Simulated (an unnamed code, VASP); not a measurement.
## Two plane-wave programs on TaN

```
CELL_PARAMETERS angstrom
2.90656 0.00000 0.00000
-1.45328 2.51715 0.00000
0.00000 0.00000 2.85150
ATOMIC_POSITIONS crystal
Ta 0.00000 0.00000 0.50000
N 0.66667 0.33333 0.00000
```

Alike in both runs: task relaxation of cell and atoms; functional LDA; k mesh 24 × 24 × 20; occupations fermi-dirac, width 0.15 eV; no spin polarisation.

|  | VASP | unnamed code |
| --- | --- | --- |
| version | VASP 6.6.1 | unnamed code |
| potentials or method | VASP PAW LDA potentials, release 64 (Ta_pv, N), cutoff 600 eV | scalar-relativistic, plane waves, PAW |
| valence electrons in the cell | 16 | 18 |

```csv
,VASP,unnamed code,unnamed code less VASP
"gap on the k mesh at the Fermi level, each at its own relaxed structure (eV)",none,none,-
relaxed volume (Å³/atom),10.48,10.43,-0.054
relaxed cell length with the largest relative difference (Å),2.912,2.907,-0.0050
```

LDA's correlation is that of Perdew and Zunger in VASP and of Perdew and Wang (1992) in the unnamed code. A gap of «none» marks a metal or a gap that the smearing closes. VASP's potentials hold 16 valence electrons a cell and the unnamed code's 18, so a difference there can come from the potentials and not from the codes.

Spin-orbit coupling is off throughout.

How long it took:

|  | VASP | unnamed code |
| --- | --- | --- |
| wall time | not given | 20 s |
| run on | 1 core | 4 threads |
| processor | Intel Xeon Platinum 8259CL (Skylake/Cascade Lake) | Intel Xeon Platinum 8259CL (Skylake/Cascade Lake) |
| launch command | `mpirun -np 1 vasp_std > vasp.out` | `dft run input.yaml --threads 4 --pin off --max-ram 10240MiB --backend cpu --events-out ev --progress --plain --runs-dir out` |

Each time is that of a single run on a host shared with other jobs, which can slow it. The unnamed code's time covers its whole relaxation, of 4 steps. The unnamed code was a development build.
